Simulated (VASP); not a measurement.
Crystal: NaCl.

```
CELL_PARAMETERS angstrom
2.80000 2.80000 0.00000
-2.80000 2.80000 0.00000
0.00000 0.00000 5.60000
ATOMIC_POSITIONS crystal
Cl 0.50000 0.50000 0.00000
Cl 0.00000 0.00000 0.50000
Na 0.00000 0.00000 0.00000
Na 0.50000 0.50000 0.50000
```

Program: VASP 6.6.1. Alike in all runs: task single point; potentials or basis VASP PAW PBE potentials, release 64 (Cl, Na_pv); no spin polarisation; cell as given; smearing fermi-dirac 0.05 eV.

Q: Order these runs on this cell by their band gap on the k mesh, lowest first.
A. level PBEsol; k mesh 6 × 6 × 4; cutoff (eV) 400
B. level r2SCAN; k mesh 4 × 4 × 2; cutoff (eV) 440
C. level HSE06; k mesh 4 × 4 × 2; cutoff (eV) 400; grid for exact exchange (PRECFOCK) Normal; share of exact exchange 0.25; screening parameter 0.2079 1/Å

A: A (5.01 eV), B (6.01 eV), C (6.56 eV).

Caveats: some runs use coarse meshes.

Time and hardware: 3 timed runs behind this (inputs of 4 atoms) took 25 s to 7.6 min of wall time each, on one MPI rank of Intel Xeon Platinum 8259CL (Skylake/Cascade Lake). The hosts were shared with other jobs.
